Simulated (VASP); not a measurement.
# LiCaF3 (Pm-3m) in VASP: single point with PBE

Aim: the single point of LiCaF3 with PBE.

Program: VASP 6.6.1. These are calculated values, not measurements. Logs are shortened: lines on timing, memory, paths and dates and some standing lists are left out, and cuts for length are marked.

**1. The cell of the first run**

Symmetry: Pm-3m, No. 221, cubic system. Conventional cell: a = 3.761 Å, b = 3.761 Å, c = 3.761 Å, α = 90.00°, β = 90.00°, γ = 90.00°. Within 2.5 Å of Li (site symmetry m-3m) lie 6 F at 1.88 Å. Ca (site symmetry m-3m) has 12 F at 2.66 Å and 8 Li at 3.26 Å within 3.5 Å. F (site symmetry 4/mmm) has 2 Li at 1.88 Å within 2.5 Å.

**2. Single point, PBE**

INCAR reads:

```
SYSTEM = LiCaF3
PREC = Accurate
ENCUT = 750
EDIFF = 1E-6
ISMEAR = 0
SIGMA = 0.01
LREAL = .FALSE.
LASPH = .TRUE.
NELM = 120
ALGO = Normal
ISIF = 2
LWAVE = .FALSE.
LCHARG = .TRUE.
GGA = PE
LELF = .TRUE.
LVHAR = .TRUE.
NBANDS = 25
GGA_COMPAT = .FALSE.
```

KPOINTS reads:

```
regular mesh
0
G
  6 6 6
  0 0 0
```

POSCAR reads:

```
LiCaF3
1.0
    3.7612440000      0.0000000000      0.0000000000
    0.0000000000      3.7612440000      0.0000000000
    0.0000000000      0.0000000000      3.7612440000
Li Ca F
1 1 3
Direct
    0.5000000000      0.5000000000      0.5000000000
    0.0000000000      0.0000000000      0.0000000000
    0.0000000000      0.5000000000      0.5000000000
    0.5000000000      0.5000000000      0.0000000000
    0.5000000000      0.0000000000      0.5000000000
```

Potentials or basis: VASP PAW PBE potentials, release 64 (Li_sv, Ca_sv, F).

Launch:

```sh
> cat potpaw_PBE.64/Li_sv/POTCAR potpaw_PBE.64/Ca_sv/POTCAR potpaw_PBE.64/F/POTCAR > POTCAR
> mpirun -np 1 vasp_std > vasp.out
```

OUTCAR:

```text
SYSTEM = LiCaF3
   PREC = Accurate
   ENCUT = 750
   EDIFF = 1E-6
   ISMEAR = 0
   LREAL = .FALSE.
   LASPH = .TRUE.
   NELM = 120
   ISIF = 2
   GGA = PE

 ion  position               nearest neighbor table
   1  0.500  0.500  0.500-   3 1.88   4 1.88   5 1.88   4 1.88   5 1.88   3 1.88
   2  0.000  0.000  0.000-
   3  0.000  0.500  0.500-   1 1.88   1 1.88
   4  0.500  0.500  0.000-   1 1.88   1 1.88
   5  0.500  0.000  0.500-   1 1.88   1 1.88

  LATTYP: Found a simple cubic cell.
 ALAT       =     3.7612440000

  Lattice vectors:

 A1 = (   3.7612440000,   0.0000000000,   0.0000000000)
 A2 = (   0.0000000000,   3.7612440000,   0.0000000000)
 A3 = (   0.0000000000,   0.0000000000,   3.7612440000)

Analysis of symmetry for initial positions (statically):
=====================================================================
 Subroutine PRICEL returns:
 Original cell was already a primitive cell.

 Routine SETGRP: Setting up the symmetry group for a
 simple cubic supercell.

 Subroutine GETGRP returns: Found 48 space group operations
 (whereof 48 operations were pure point group operations)
 out of a pool of 48 trial point group operations.

The static configuration has the point symmetry O_h .

Analysis of symmetry for dynamics (positions and initial velocities):
=====================================================================
 Subroutine PRICEL returns:
 Original cell was already a primitive cell.

 Routine SETGRP: Setting up the symmetry group for a
 simple cubic supercell.

 Subroutine GETGRP returns: Found 48 space group operations
 (whereof 48 operations were pure point group operations)
 out of a pool of 48 trial point group operations.

The dynamic configuration has the point symmetry O_h .

 Subroutine INISYM returns: Found 48 space group operations
 (whereof 48 operations are pure point group operations),
 and found     1 'primitive' translations

----------------------------------------------------------------------------------------

                                     Primitive cell

  volume of cell :      53.2102

  direct lattice vectors                    reciprocal lattice vectors
     3.761244000  0.000000000  0.000000000     0.265869484  0.000000000  0.000000000
     0.000000000  3.761244000  0.000000000     0.000000000  0.265869484  0.000000000
     0.000000000  0.000000000  3.761244000     0.000000000  0.000000000  0.265869484

  length of vectors
     3.761244000  3.761244000  3.761244000     0.265869484  0.265869484  0.265869484

  position of ions in fractional coordinates (direct lattice)
     0.500000000  0.500000000  0.500000000
     0.000000000  0.000000000  0.000000000
     0.000000000  0.500000000  0.500000000
     0.500000000  0.500000000  0.000000000
     0.500000000  0.000000000  0.500000000

  ion indices of the primitive-cell ions
   primitive index   ion index
                 1           1
                 2           2
                 3           3
                 4           4
                 5           5

----------------------------------------------------------------------------------------

 KPOINTS: regular mesh

Automatic generation of k-mesh.
 Grid dimensions read from file:
 generate k-points for:    6    6    6

 Generating k-lattice:

  Cartesian coordinates                     Fractional coordinates (reciprocal lattice)
     0.044311581  0.000000000  0.000000000     0.166666667  0.000000000  0.000000000
     0.000000000  0.044311581  0.000000000     0.000000000  0.166666667  0.000000000
     0.000000000  0.000000000  0.044311581     0.000000000  0.000000000  0.166666667

  Length of vectors
     0.044311581  0.044311581  0.044311581

  Shift w.r.t. Gamma in fractional coordinates (k-lattice)
     0.000000000  0.000000000  0.000000000

 Subroutine IBZKPT returns following result:
 ===========================================

 Found     20 irreducible k-points:

 Following reciprocal coordinates:
            Coordinates               Weight
  0.000000  0.000000  0.000000      1.000000
  0.166667  0.000000  0.000000      6.000000
  0.333333  0.000000  0.000000      6.000000
  0.500000  0.000000  0.000000      3.000000
  0.166667  0.166667  0.000000     12.000000
  0.333333  0.166667  0.000000     24.000000
[... 12 lines left out ...]
  0.500000  0.500000  0.333333      6.000000
  0.500000  0.500000  0.500000      1.000000
   k-points           NKPTS =     20   k-points in BZ     NKDIM =     20   number of bands    NBANDS=     25
   number of dos      NEDOS =    301   number of ions     NIONS =      5
   total plane-waves  NPLWV =  46656
   dimension x,y,z NGX =    36 NGY =   36 NGZ =   36
   dimension x,y,z NGXF=    72 NGYF=   72 NGZF=   72
   ions per type =               1   1   3
   NGX,Y,Z   is equivalent  to a cutoff of  15.91, 15.91, 15.91 a.u.
   NGXF,Y,Z  is equivalent  to a cutoff of  31.82, 31.82, 31.82 a.u.
 SYSTEM =  LiCaF3
   PREC   = accura    normal or accurate (medium, high low for compatibility)
   ISTART =      0    job   : 0-new  1-cont  2-samecut
   ICHARG =      2    charge: 1-file 2-atom 10-const
   ISPIN  =      1    spin polarized calculation?
   LNONCOLLINEAR =      F non collinear calculations
   LSORBIT =      F    spin-orbit coupling
   LASPH  =      T    aspherical Exc in radial PAW
   ENCUT  =  750.0 eV  55.12 Ry    7.42 a.u.   8.40  8.40  8.40*2*pi/ulx,y,z
   NELM   =    120;   NELMIN=  2; NELMDL= -5     # of ELM steps
   EDIFF  = 0.1E-05   stopping-criterion for ELM
   LREAL  =      F    real-space projection
   EDIFFG = 0.1E-04   stopping-criterion for IOM
   NSW    =      0    number of steps for IOM
   IBRION =     -1    ionic relax: 0-MD 1-quasi-New 2-CG
   NFREE  =      0    steps in history (QN), initial steepest desc. (CG)
   ISIF   =      2    stress and relaxation
   ISYM   =      2    0-nonsym 1-usesym 2-fastsym
   POTIM  = 0.5000    time-step for ionic-motion
   TEBEG  =    0.0;   TEEND  =   0.0 temperature during run
   PSTRESS=    0.0 pullay stress
   NELECT =      34.0000    total number of electrons
   NUPDOWN=      -1.0000    fix difference up-down
   EMIN   =  10.00;   EMAX   =-10.00  energy-range for DOS
   EFERMI =   0.00;   METHOD = LEGACY
   ISMEAR =     0;   SIGMA  =   0.01  broadening in eV -4-tet -1-fermi 0-gaus
   EFERMI_NEDOS =   21; number of points for ismear=-14 and -15
   IALGO  =     38    algorithm
   IMIX   =      4    mixing-type and parameters
     AMIX     =   0.40;   BMIX     =  1.00
     AMIX_MAG =   1.60;   BMIX_MAG =  1.00
  volume/ion in A,a.u.               =      10.64        71.82
  Fermi-wavevector in a.u.,A,eV,Ry     =   1.410056  2.664619 27.051883  1.988257
  Thomas-Fermi vector in A             =   2.532049
   LORBIT       =      0    0 simple, 1 ext, 2 COOP (PROOUT), +10 PAW based schemes
   GGA     = PE    functional components
   LHFCALC =     F    Hartree Fock is set to
   AEXX    =    0.0000 exact exchange contribution
   IVDW    =     0    specifies the selected vdW correction
   LEPSILON=     F    determine dielectric tensor
   LRPA    =     F    only Hartree local field effects (RPA)
 non-spin polarized calculation
 Gauss-broadening in eV      SIGMA  =   0.01
  energy-cutoff  :      750.00
  volume of cell :       53.21
 maximum number of plane-waves:      2517
 NGX is ok and might be reduce to    36

 number of electron      33.9999985 magnetization

 Free energy of the ion-electron system (eV)
  ---------------------------------------------------
  ext. energy  EPLUGINS =         0.00000000
  ---------------------------------------------------
  free energy    TOTEN  =       -26.10862656 eV

  energy without entropy =      -26.10862656  energy(sigma->0) =      -26.10862656

 E-fermi :   0.2201     XC(G=0): -10.2726

 val. band max:        0.0721098868   @ k =   0.5000   0.5000   0.5000
 cond. band min:       6.5577982502   @ k =   0.0000   0.0000   0.0000
 fundamental gap:      6.4856883634
 Fermi energy:         0.2201008695

 k-point     1 :       0.0000    0.0000    0.0000
  band No.  band energies     occupation
      1     -40.1138      2.00000
      2     -37.7125      2.00000
      3     -20.2173      2.00000
      4     -19.2904      2.00000
      5     -19.2904      2.00000
      6     -18.6285      2.00000
[... 17 lines left out ...]
     24      17.5954      0.00000
     25      17.5954      0.00000

 k-point     2 :       0.1667    0.0000    0.0000
  band No.  band energies     occupation
      1     -40.1128      2.00000
      2     -37.7103      2.00000
      3     -20.2307      2.00000
      4     -19.4204      2.00000
      5     -19.2854      2.00000
      6     -18.6243      2.00000
[... 17 lines left out ...]
     24      16.0547      0.00000
     25      17.5607      0.00000

 k-point     3 :       0.3333    0.0000    0.0000
  band No.  band energies     occupation
      1     -40.1109      2.00000
      2     -37.7059      2.00000
      3     -20.2592      2.00000
      4     -19.6081      2.00000
      5     -19.2755      2.00000
      6     -18.6159      2.00000
[... 17 lines left out ...]
     24      13.5832      0.00000
     25      17.4726      0.00000

 k-point     4 :       0.5000    0.0000    0.0000
  band No.  band energies     occupation
      1     -40.1099      2.00000
      2     -37.7036      2.00000
      3     -20.2745      2.00000
      4     -19.6837      2.00000
      5     -19.2706      2.00000
      6     -18.6117      2.00000
[... 17 lines left out ...]
     24      11.2483      0.00000
     25      17.4151      0.00000
[... 365 lines left out ...]
 k-point    18 :       0.5000    0.3333    0.3333
  band No.  band energies     occupation
      1     -40.1047      2.00000
      2     -37.6912      2.00000
      3     -19.8555      2.00000
      4     -19.7675      2.00000
      5     -19.5613      2.00000
      6     -18.6917      2.00000
[... 17 lines left out ...]
     24      13.5055      0.00000
     25      14.4389      0.00000

 k-point    19 :       0.5000    0.5000    0.3333
  band No.  band energies     occupation
      1     -40.1039      2.00000
      2     -37.6892      2.00000
      3     -19.7330      2.00000
      4     -19.7330      2.00000
      5     -19.6399      2.00000
      6     -18.6881      2.00000
[... 17 lines left out ...]
     24      14.0118      0.00000
     25      14.0118      0.00000

 k-point    20 :       0.5000    0.5000    0.5000
  band No.  band energies     occupation
      1     -40.1030      2.00000
      2     -37.6872      2.00000
      3     -19.6532      2.00000
      4     -19.6532      2.00000
      5     -19.6532      2.00000
      6     -18.7183      2.00000
[... 17 lines left out ...]
     24      14.7618      0.00000
     25      14.7618      0.00000

------------------------ aborting loop because EDIFF is reached ----------------------------------------

  FORCE on cell =-STRESS in cart. coord.  units (eV):
  Direction    XX          YY          ZZ          XY          YZ          ZX
  --------------------------------------------------------------------------------------
  -------------------------------------------------------------------------------------
  Total       -0.0686533     -0.0686533     -0.0686533      0.0000000     -0.0000000      0.0000000
  in kB       -2.0671760     -2.0671760     -2.0671760      0.0000000     -0.0000000      0.0000000
  external PRESSURE =      -2.0671760 kB  Pullay stress =       0.0000000 kB

 VOLUME and BASIS-vectors are now :
 -----------------------------------------------------------------------------
  energy-cutoff  :      750.00
  volume of cell :       53.21
      direct lattice vectors                 reciprocal lattice vectors
     3.761244000  0.000000000  0.000000000     0.265869484  0.000000000  0.000000000
     0.000000000  3.761244000  0.000000000     0.000000000  0.265869484  0.000000000
     0.000000000  0.000000000  3.761244000     0.000000000  0.000000000  0.265869484

 POSITION                                       TOTAL-FORCE (eV/Angst)
 -----------------------------------------------------------------------------------
      1.88062      1.88062      1.88062         0.000000      0.000000      0.000000
      0.00000      0.00000      0.00000         0.000000      0.000000      0.000000
      0.00000      1.88062      1.88062         0.000000      0.000000      0.000000
      1.88062      1.88062      0.00000         0.000000      0.000000      0.000000
      1.88062      0.00000      1.88062         0.000000      0.000000      0.000000
 -----------------------------------------------------------------------------------
    total drift:                                0.000000      0.000000      0.000000

  FREE ENERGIE OF THE ION-ELECTRON SYSTEM (eV)
  ---------------------------------------------------
  free  energy   TOTEN  =       -26.1086265618 eV

  energy  without entropy=      -26.1086265618  energy(sigma->0) =      -26.10862656
```

Wall time 70 s (1 thread of Intel Xeon 8481C, shared host); peak memory 0.22 GiB.

What came out:

```
Free energy            : -26.1086 eV
Pressure               : -0.2 GPa
Band gap on the k mesh : 6.49 eV (least direct gap 6.60 eV)
```
